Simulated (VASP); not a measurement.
Input of a VASP 6.6.1 run:

File POSCAR:

```
O
1.0
    0.0000000000      2.1650082070      2.1650082070
    2.1650082070      0.0000000000      2.1650082070
    2.1650082070      2.1650082070      0.0000000000
O
2
Direct
    0.0000000000      0.0000000000      0.0000000000
    0.2500000000      0.2500000000      0.2500000000
```

Contents of INCAR.step1:

```
  PREC = Accurate
  ENCUT = 520
  ISMEAR = -1
  SIGMA = 0.1
  LREAL = False
  LASPH = True
  NELM = 100
  NBANDS = 13
  GGA = PE
  ALGO = Normal
  EDIFF = 1E-4
  LWAVE = True
  LCHARG = False
```

Contents of INCAR.step2:

```
  PREC = Accurate
  ENCUT = 520
  EDIFF = 1E-7
  ISMEAR = -1
  SIGMA = 0.1
  LREAL = False
  LASPH = True
  NELM = 100
  ALGO = Normal
  ISIF = 2
  LWAVE = False
  LCHARG = False
  METAGGA = R2SCAN
  LMIXTAU = True
  NBANDS = 13
  ISTART = 1
```

The input KPOINTS:

```
regular mesh
0
Gamma
  13 13 13
```

Potentials or basis: VASP PAW PBE potentials, release 64 (O).

The run is started by

```console
$ cat potpaw_PBE.64/O/POTCAR > POTCAR
$ cp INCAR.step1 INCAR
$ mpirun -np 1 vasp_std > vasp.out
$ cp INCAR.step2 INCAR
$ mpirun -np 1 vasp_std > vasp.out
```

Problem. Estimate the pressure.

Solution. 1.9 GPa.

Problem. Estimate the band gap on the k mesh.

Solution. Zero (bands 6 and 7 overlap by 1.19 eV).

Caveat: the PAW data sets were made with another functional, which shifts forces and pressure a little.

The r2SCAN single point behind this (2 atoms in its input) took 26 s of wall time on one MPI rank of Intel Xeon 8481C. The host was shared with other jobs.
